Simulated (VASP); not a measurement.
# MgS (P6_3/mmc) in VASP: a series of runs

The runs below take MgS through relaxation of cell and atoms, single point, with r2SCAN, HSE06.

Everything below comes from runs of VASP 6.6.1. Logs are shortened: lines on timing, memory, paths and dates and some standing lists are left out, and cuts for length are marked.

**1. The cell of the first run**

Symmetry: P6_3/mmc, No. 194, hexagonal system. The conventional cell has a = 4.319 Å, b = 4.319 Å, c = 5.320 Å, α = 90.00°, β = 90.00°, γ = 120.00°. Mg (site symmetry -6m2) has 5 S at 2.49 to 2.66 Å within 3.3 Å. S (site symmetry -6m2) has 5 Mg at 2.49 to 2.66 Å within 3.3 Å.

**2. Relaxation of cell and atoms, r2SCAN**

POSCAR

```
MgS
1.0
    4.3189567271      0.0000000000      0.0000000000
   -2.1594783635      3.7403262436      0.0000000000
    0.0000000000      0.0000000000      5.3202916223
Mg S
2 2
Direct
    0.3333333333      0.6666666667      0.2500000000
    0.6666666667      0.3333333333      0.7500000000
    0.6666666667      0.3333333333      0.2500000000
    0.3333333333      0.6666666667      0.7500000000
```

INCAR.step1

```
  PREC = Accurate
  ENCUT = 600
  ISMEAR = -1
  SIGMA = 0.02
  LREAL = False
  LASPH = True
  NELM = 80
  GGA = PE
  ALGO = Normal
  EDIFF = 1E-4
  LWAVE = True
  LCHARG = False
```

INCAR.step2

```
  PREC = Accurate
  ENCUT = 600
  EDIFF = 1E-7
  ISMEAR = -1
  SIGMA = 0.02
  LREAL = False
  LASPH = True
  NELM = 80
  ALGO = Normal
  ISIF = 3
  LWAVE = False
  LCHARG = False
  METAGGA = R2SCAN
  LMIXTAU = True
  IBRION = 2
  NSW = 80
  EDIFFG = -0.005
  ISTART = 1
```

KPOINTS

```
regular mesh
0
Gamma
  6 6 4
```

Potentials or basis: VASP PAW PBE potentials, release 64 (Mg, S).

The run is started by

```
cat potpaw_PBE.64/Mg/POTCAR potpaw_PBE.64/S/POTCAR > POTCAR
cp INCAR.step1 INCAR
mpirun -np 1 vasp_std > vasp.out
cp INCAR.step2 INCAR
mpirun -np 1 vasp_std > vasp.out
```

OUTCAR:

```text
PREC = Accurate
   ENCUT = 600
   EDIFF = 1E-7
   ISMEAR = -1
   LREAL = False
   LASPH = True
   NELM = 80
   ISIF = 3
   METAGGA = R2SCAN
   IBRION = 2
   NSW = 80
   EDIFFG = -0.005
   ISTART = 1

 ion  position               nearest neighbor table
   1  0.333  0.667  0.250-   3 2.49   3 2.49   3 2.49   4 2.66   4 2.66   2 3.65   2 3.65   2 3.65
                             2 3.65   2 3.65   2 3.65
   2  0.667  0.333  0.750-   4 2.49   4 2.49   4 2.49   3 2.66   3 2.66   1 3.65   1 3.65   1 3.65
                             1 3.65   1 3.65   1 3.65
   3  0.667  0.333  0.250-   1 2.49   1 2.49   1 2.49   2 2.66   2 2.66
   4  0.333  0.667  0.750-   2 2.49   2 2.49   2 2.49   1 2.66   1 2.66

  LATTYP: Found a hexagonal cell.
 ALAT       =     4.3189567271
 C/A-ratio  =     1.2318464755

  Lattice vectors:

 A1 = (   4.3189567271,   0.0000000000,   0.0000000000)
 A2 = (  -2.1594783635,   3.7403262436,   0.0000000000)
 A3 = (   0.0000000000,   0.0000000000,   5.3202916223)

Analysis of symmetry for initial positions (statically):
=====================================================================
 Subroutine PRICEL returns:
 Original cell was already a primitive cell.

 Routine SETGRP: Setting up the symmetry group for a
 hexagonal supercell.

 Subroutine GETGRP returns: Found 24 space group operations
 (whereof 12 operations were pure point group operations)
 out of a pool of 24 trial point group operations.

The static configuration has the point symmetry D_3d.
 The point group associated with its full space group is D_6h.

Analysis of symmetry for dynamics (positions and initial velocities):
=====================================================================
 Subroutine PRICEL returns:
 Original cell was already a primitive cell.

 Routine SETGRP: Setting up the symmetry group for a
 hexagonal supercell.

 Subroutine GETGRP returns: Found 24 space group operations
 (whereof 12 operations were pure point group operations)
 out of a pool of 24 trial point group operations.

The dynamic configuration has the point symmetry D_3d.
 The point group associated with its full space group is D_6h.

 Subroutine INISYM returns: Found 24 space group operations
 (whereof 12 operations are pure point group operations),
 and found     1 'primitive' translations

----------------------------------------------------------------------------------------

                                     Primitive cell

  volume of cell :      85.9456

  direct lattice vectors                    reciprocal lattice vectors
     4.318956727  0.000000000  0.000000000     0.231537397  0.133678179  0.000000000
    -2.159478363  3.740326244  0.000000000     0.000000000  0.267356357  0.000000000
     0.000000000  0.000000000  5.320291622     0.000000000  0.000000000  0.187959622

  length of vectors
     4.318956727  4.318956727  5.320291622     0.267356357  0.267356357  0.187959622

  position of ions in fractional coordinates (direct lattice)
     0.333333333  0.666666667  0.250000000
     0.666666667  0.333333333  0.750000000
     0.666666667  0.333333333  0.250000000
     0.333333333  0.666666667  0.750000000

  ion indices of the primitive-cell ions
   primitive index   ion index
                 1           1
                 2           2
                 3           3
                 4           4

----------------------------------------------------------------------------------------

 KPOINTS: regular mesh

Automatic generation of k-mesh.
 Grid dimensions read from file:
 generate k-points for:    6    6    4

 Generating k-lattice:

  Cartesian coordinates                     Fractional coordinates (reciprocal lattice)
     0.038589566  0.022279696  0.000000000     0.166666667  0.000000000  0.000000000
     0.000000000  0.044559393  0.000000000     0.000000000  0.166666667  0.000000000
     0.000000000  0.000000000  0.046989905     0.000000000  0.000000000  0.250000000

  Length of vectors
     0.044559393  0.044559393  0.046989905

  Shift w.r.t. Gamma in fractional coordinates (k-lattice)
     0.000000000  0.000000000  0.000000000

 Subroutine IBZKPT returns following result:
 ===========================================

 Found     21 irreducible k-points:

 Following reciprocal coordinates:
            Coordinates               Weight
  0.000000  0.000000  0.000000      1.000000
  0.166667  0.000000  0.000000      6.000000
  0.333333 -0.000000  0.000000      6.000000
  0.500000  0.000000  0.000000      3.000000
  0.166667  0.166667  0.000000      6.000000
  0.333333  0.166667  0.000000     12.000000
[... 13 lines left out ...]
  0.333333  0.166667  0.500000     12.000000
  0.333333  0.333333  0.500000      2.000000
   k-points           NKPTS =     21   k-points in BZ     NKDIM =     21   number of bands    NBANDS=     12
   number of dos      NEDOS =    301   number of ions     NIONS =      4
   total plane-waves  NPLWV =  62208
   dimension x,y,z NGX =    36 NGY =   36 NGZ =   48
   dimension x,y,z NGXF=    72 NGYF=   72 NGZF=   96
   ions per type =               2   2
   NGX,Y,Z   is equivalent  to a cutoff of  13.86, 13.86, 15.00 a.u.
   NGXF,Y,Z  is equivalent  to a cutoff of  27.71, 27.71, 30.00 a.u.
 SYSTEM =  unknown system
   PREC   = accura    normal or accurate (medium, high low for compatibility)
   ISTART =      1    job   : 0-new  1-cont  2-samecut
   ICHARG =      0    charge: 1-file 2-atom 10-const
   ISPIN  =      1    spin polarized calculation?
   LNONCOLLINEAR =      F non collinear calculations
   LSORBIT =      F    spin-orbit coupling
   LASPH  =      T    aspherical Exc in radial PAW
   ENCUT  =  600.0 eV  44.10 Ry    6.64 a.u.   8.63  8.63 10.63*2*pi/ulx,y,z
   NELM   =     80;   NELMIN=  2; NELMDL=  0     # of ELM steps
   EDIFF  = 0.1E-06   stopping-criterion for ELM
   LREAL  =      F    real-space projection
   EDIFFG = -.5E-02   stopping-criterion for IOM
   NSW    =     80    number of steps for IOM
   IBRION =      2    ionic relax: 0-MD 1-quasi-New 2-CG
   NFREE  =      1    steps in history (QN), initial steepest desc. (CG)
   ISIF   =      3    stress and relaxation
   ISYM   =      2    0-nonsym 1-usesym 2-fastsym
   POTIM  = 0.5000    time-step for ionic-motion
   TEBEG  =    0.0;   TEEND  =   0.0 temperature during run
   PSTRESS=    0.0 pullay stress
   NELECT =      16.0000    total number of electrons
   NUPDOWN=      -1.0000    fix difference up-down
   EMIN   =  10.00;   EMAX   =-10.00  energy-range for DOS
   EFERMI =   0.00;   METHOD = LEGACY
   ISMEAR =    -1;   SIGMA  =   0.02  broadening in eV -4-tet -1-fermi 0-gaus
   EFERMI_NEDOS =   21; number of points for ismear=-14 and -15
   IALGO  =     38    algorithm
   IMIX   =      4    mixing-type and parameters
     AMIX     =   0.40;   BMIX     =  1.00
     AMIX_MAG =   1.60;   BMIX_MAG =  1.00
  volume/ion in A,a.u.               =      21.49       145.00
  Fermi-wavevector in a.u.,A,eV,Ry     =   0.934775  1.766468 11.888819  0.873804
  Thomas-Fermi vector in A             =   2.061614
   LORBIT       =      0    0 simple, 1 ext, 2 COOP (PROOUT), +10 PAW based schemes
   METAGGA = R2SCAN    functional components
   LHFCALC =     F    Hartree Fock is set to
   AEXX    =    0.0000 exact exchange contribution
   IVDW    =     0    specifies the selected vdW correction
   LEPSILON=     F    determine dielectric tensor
   LRPA    =     F    only Hartree local field effects (RPA)
 conjugate gradient relaxation of ions
 non-spin polarized calculation
  energy-cutoff  :      600.00
  volume of cell :       85.95
 maximum number of plane-waves:      2890
 NGX is ok and might be reduce to    36

--------------------------------------- Ionic step        1  -------------------------------------------

 number of electron      16.0000002 magnetization

 Free energy of the ion-electron system (eV)
  ---------------------------------------------------
  ext. energy  EPLUGINS =         0.00000000
  ---------------------------------------------------
  free energy    TOTEN  =       -30.82395754 eV

  energy without entropy =      -30.82395754  energy(sigma->0) =      -30.82395754

------------------------ aborting loop because EDIFF is reached ----------------------------------------

  FORCE on cell =-STRESS in cart. coord.  units (eV):
  Direction    XX          YY          ZZ          XY          YZ          ZX
  --------------------------------------------------------------------------------------
  -------------------------------------------------------------------------------------
  Total       -0.7679795     -0.7679795     -0.7375255     -0.0000000     -0.0000000      0.0000000
  in kB      -14.3164859    -14.3164859    -13.7487709     -0.0000000     -0.0000000      0.0000000
  external PRESSURE =     -14.1272476 kB  Pullay stress =       0.0000000 kB
[... 61 lines left out ...]
  energy  without entropy=      -30.8321950884  energy(sigma->0) =      -30.83219509

--------------------------------------- Ionic step        3  -------------------------------------------

 number of electron      16.0000003 magnetization

 Free energy of the ion-electron system (eV)
  ---------------------------------------------------
  ext. energy  EPLUGINS =         0.00000000
  ---------------------------------------------------
  free energy    TOTEN  =       -30.83262057 eV

  energy without entropy =      -30.83262057  energy(sigma->0) =      -30.83262057

 E-fermi :   2.5800     XC(G=0):  -9.1179

 val. band max:        2.1849315230   @ k =   0.0000   0.0000   0.0000
 cond. band min:       5.8268314016   @ k =   0.0000   0.0000   0.0000
 fundamental gap:      3.6418998786
 Fermi energy:         2.5799895442

 k-point     1 :       0.0000    0.0000    0.0000
  band No.  band energies     occupation
      1     -10.7044      2.00000
      2      -9.1741      2.00000
      3      -1.7871      2.00000
      4       0.0880      2.00000
      5       0.0880      2.00000
      6       1.2566      2.00000
      7       1.2566      2.00000
      8       2.1849      2.00000
      9       5.8268      0.00000
     10       5.8397      0.00000
     11       8.7647      0.00000
     12       8.7647      0.00000
[... 329 lines left out ...]
  FREE ENERGIE OF THE ION-ELECTRON SYSTEM (eV)
  ---------------------------------------------------
  free  energy   TOTEN  =       -30.8326205664 eV

  energy  without entropy=      -30.8326205664  energy(sigma->0) =      -30.83262057

 reached required accuracy - stopping structural energy minimisation
```

Run time: 4 min. Hardware: 1 thread of Intel Xeon Platinum 8259CL at 2.50GHz (Skylake/Cascade Lake), shared host; peak memory 0.27 GiB.

What came out:

```
Free energy                           : -30.8326 eV
Relaxed volume                        : 21.01 Å³/atom
Relaxed cell                          : a = 4.286 Å, b = 4.286 Å, c = 5.281 Å, α = 90.00°, β = 90.00°, γ = 120.00°
Space group after relaxing (to 0.1 Å) : P6_3/mmc (No. 194)
Energy gained by relaxing             : 2.2 meV/atom
Ionic steps                           : 3
Pressure after relaxing               : 0.0 GPa
Band gap on the k mesh                : 3.64 eV
```

Step by step:
| step | energy change (eV) | largest force (eV/Å) | pressure (GPa) | volume (Å³) |
| --- | --- | --- | --- | --- |
| 1 | 0.0000 | 0.0000 | -1.41 | 85.95 |
| 2 | -0.0082 | 0.0000 | 0.34 | 83.61 |
| 3 | -0.0087 | 0.0000 | 0.01 | 84.03 |

Final structure:
```cif
data_structure
_symmetry_space_group_name_H-M 'P 1'
_symmetry_Int_Tables_number 1
_cell_length_a 4.2861
_cell_length_b 4.2861
_cell_length_c 5.2815
_cell_angle_alpha 90.000
_cell_angle_beta 90.000
_cell_angle_gamma 120.000
_cell_volume 84.03
loop_
_atom_site_label
_atom_site_type_symbol
_atom_site_fract_x
_atom_site_fract_y
_atom_site_fract_z
_atom_site_occupancy
Mg1 Mg 0.33333 0.66667 0.25000 1
Mg2 Mg 0.66667 0.33333 0.75000 1
S1 S 0.66667 0.33333 0.25000 1
S2 S 0.33333 0.66667 0.75000 1
```

Caveat: the PAW data sets were made with another functional, which shifts forces and pressure a little. A k mesh can miss the band edges.

**3. Single point, HSE06**

This run uses another cell than the first one, of 21.10 Å³/atom.

POSCAR

```
MgS
1.0
    4.2940022600      0.0000000000      0.0000000000
   -2.1470011300      3.7187150411      0.0000000000
    0.0000000000      0.0000000000      5.2842737464
Mg S
2 2
Direct
    0.3333333333      0.6666666667      0.2500000000
    0.6666666667      0.3333333333      0.7500000000
    0.6666666667      0.3333333333      0.2500000000
    0.3333333333      0.6666666667      0.7500000000
```

INCAR.step1

```
SYSTEM = MgS
PREC = Accurate
ENCUT = 520
EDIFF = 1E-5
ISMEAR = -1
SIGMA = 0.02
LREAL = .FALSE.
LASPH = .TRUE.
NELM = 100
ALGO = Normal
ISIF = 2
LWAVE = .TRUE.
LCHARG = .FALSE.
NBANDS = 16
GGA = PE
```

INCAR.step2

```
SYSTEM = MgS
PREC = Accurate
ENCUT = 520
EDIFF = 1E-6
ISMEAR = -1
SIGMA = 0.02
LREAL = .FALSE.
LASPH = .TRUE.
NELM = 100
ALGO = Normal
ISIF = 2
LWAVE = .FALSE.
LCHARG = .FALSE.
GGA = PE
LHFCALC = .TRUE.
HFSCREEN = 0.2079
PRECFOCK = Normal
NBANDS = 16
ISTART = 1
```

KPOINTS

```
regular mesh
0
G
  6 6 4
  0 0 0
```

Potentials or basis: VASP PAW PBE potentials, release 64 (Mg, S).

The run is started by

```
cat potpaw_PBE.64/Mg/POTCAR potpaw_PBE.64/S/POTCAR > POTCAR
cp INCAR.step1 INCAR
mpirun -np 1 vasp_std > vasp.out
cp INCAR.step2 INCAR
mpirun -np 1 vasp_std > vasp.out
```

Run time: 23 min. Hardware: 1 thread of Oxide Virtual Turin-like, shared host; peak memory 0.3 GiB.

It converged, with:

```
Free energy            : -19.6246 eV
Pressure               : -0.2 GPa
Band gap on the k mesh : 3.99 eV
```

Levels at points of the mesh, in eV from the valence-band top:
```tsv
k point	band 6	band 7	band 8	band 9	band 10	band 11
(0.00, 0.00, 0.00)	-0.94	-0.94	0.00	3.99	4.01	7.11
(0.50, 0.00, 0.00)	-2.73	-1.73	-0.87	4.31	6.40	7.13
(0.00, 0.00, 0.50)	-1.61	-1.61	-1.61	5.67	5.67	7.05
(0.50, 0.00, 0.50)	-2.05	-0.89	-0.89	5.48	5.48	7.58
```

Caveat: the PAW data sets were made with another functional, which shifts forces and pressure a little. A k mesh can miss the band edges.
